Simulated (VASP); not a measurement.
## Si: single point with r2SCAN

Crystal: Si.

```
Si
1.0
     4.13846    0.00000    0.00000
    -2.06923    3.58401    0.00000
     0.00000    0.00000    6.59549
Si
4
Direct
  0.33333 0.66667 0.06309
  0.66667 0.33333 0.56309
  0.33333 0.66667 0.43691
  0.66667 0.33333 0.93691
```

This cell differs from its parent crystal: strain +0.080 along x and y, +0.040 along z.

```yaml
Program: VASP 6.6.1
Task: single point
Functional: r2SCAN
Potentials_or_basis: VASP PAW PBE potentials, release 64 (Si)
Cutoff: 520 eV
k_mesh: 12 × 12 × 4
Occupations: gaussian, width 0.05 eV
Spin: no spin polarisation
Dipole_correction: no
Further_INCAR_settings: ALGO = Normal; EDIFF = 1e-07; NBANDS = 16
```

```yaml
Pressure: -12.3 GPa
Largest_force: 0.210 eV/Å
Band_gap_on_the_k_mesh: 0.43 eV
```

Forces in eV/Å, atoms in the order of the input:
```
Si   0.000  0.000 -0.210
Si   0.000  0.000 -0.210
Si   0.000  0.000  0.210
Si   0.000  0.000  0.210
```

Stress tensor (GPa, compression positive):
```
-13.96   0.00   0.00
  0.00 -13.96   0.00
  0.00   0.00  -8.85
```

Levels at points of the mesh, in eV from the valence-band top:
```tsv
k point	band 4	band 5	band 6	band 7	band 8	band 9	band 10	band 11	band 12	band 13
(0.00, 0.00, 0.00)	-1.50	-1.50	-0.30	0.00	0.00	0.43	1.63	2.03	2.03	3.01
(0.50, 0.00, 0.00)	-5.63	-4.07	-2.78	-2.53	-1.22	0.75	2.28	3.26	3.43	4.62
(0.00, 0.00, 0.50)	-3.96	-0.92	-0.92	-0.92	-0.92	1.24	1.24	3.06	3.06	3.06
(0.50, 0.00, 0.50)	-6.81	-2.16	-2.16	-2.12	-2.12	1.05	1.05	2.29	2.29	5.62
```

Wall time 2.1 min on 1 thread of Intel(R) Xeon(R) Platinum 8488C (Sapphire Rapids), with other jobs on the host, peak memory 0.25 GiB.

Caveat: the cell differs from its parent crystal (strain +0.080 along x and y, +0.040 along z); the stress differs along the axes, from -14 to -9 GPa; the PAW data sets were made with another functional, which shifts forces and pressure a little. A k mesh can miss the band edges.
